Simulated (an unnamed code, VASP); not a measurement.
# Al: VASP beside the unnamed code

```
Al
1.0
    -1.59122    1.64094    1.64094
     1.59122   -1.54149    1.54149
     1.59122    1.54149   -1.54149
Al
1
Cartesian
  0.0000 0.0000 0.0000
```

Change from the starting cell: strain +0.0625 x Voigt [0, 0, 0, 1, 0, 0], atoms carried along.

Alike in both runs: task single point; functional r2SCAN; k mesh 20 × 20 × 20; occupations gaussian, width 0.15 eV; no spin polarisation.

|  | VASP | unnamed code |
| --- | --- | --- |
| version | VASP 6.6.1 | unnamed code |
| potentials or method | VASP PAW PBE potentials, release 64 (Al) | scalar-relativistic, plane waves, PAW |
| plane-wave cutoff (eV) | 520 | 500 |
| valence electrons in the cell | 3 | 3 |

|  | VASP | unnamed code | unnamed code less VASP |
| --- | --- | --- | --- |
| gap on the k mesh at the Fermi level (eV) | none | none | - |
| pressure (GPa) | 0.6 | 1.0 | +0.31 |
| traceless stress, the component that is largest in VASP (GPa) | -3.71 | -3.72 | -0.009 |

VASP's potentials were made for PBE, not for r2SCAN. A gap of «none» marks a metal or a gap that the smearing closes.

Time and hardware:

- unnamed code: 43 s of wall time on 1 thread of an AMD EPYC (Zen 3), started by `dft run input.yaml --threads 1 --pin off --max-ram 2560MiB --backend cpu --events-out ev --progress --plain --runs-dir out`.

Each run was timed once on a shared host, so it is rough. A time includes anything else that the run computed. The unnamed code was a development build. These times show the scale of the cost.
